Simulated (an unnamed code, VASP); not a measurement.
**Two plane-wave programs on SrTiO3**

```
CELL_PARAMETERS angstrom
3.90528 0.00000 0.00000
0.00000 3.90528 0.00000
0.00000 0.00000 3.90528
ATOMIC_POSITIONS crystal
Sr 0.50000 0.50000 0.50000
Ti 0.00000 0.00000 0.00000
O 0.50000 0.00000 0.00000
O 0.00000 0.50000 0.00000
O 0.00000 0.00000 0.50000
```

Alike in both runs: task relaxation of cell and atoms; functional r2SCAN; k mesh 8 × 8 × 8; occupations gaussian, width 0.02 eV; no spin polarisation.

|  | VASP | unnamed code |
| --- | --- | --- |
| version | VASP 6.6.1 | unnamed code |
| potentials or method | VASP PAW PBE potentials, release 64 (Sr_sv, Ti_sv, O) | scalar-relativistic, plane waves, PAW |
| plane-wave cutoff (eV) | 600 | 500 |
| valence electrons in the cell | 40 | 40 |

The unnamed code gave:

| Quantity | Value |
| --- | --- |
| gap on the k mesh at the Fermi level, each at its own relaxed structure (eV) | 2.26 |
| relaxed volume (Å³/atom) | 11.93 |
| relaxed length of the cell vector where the two differ most in proportion (Å) | 3.907 |

Task: What did VASP give for the same quantities?

Result: gap on the k mesh at the Fermi level, each at its own relaxed structure (eV): 2.27; relaxed volume (Å³/atom): 11.98; relaxed length of the cell vector where the two differ most in proportion (Å): 3.912.

VASP's potentials were made for PBE, not for r2SCAN.

Cost of the runs:

- unnamed code: 3.9 s of wall time on 2 threads of an AMD EPYC 9R45 (Zen 5), started by `dft run input.yaml --threads 2 --pin off --max-ram 5120MiB --backend cpu --events-out ev --progress --plain --runs-dir out`.

Each run was timed once on a host shared with other jobs, which can slow it. The unnamed code's time covers its whole relaxation, of 3 steps. The unnamed code was a development build. These times show the scale of the cost.
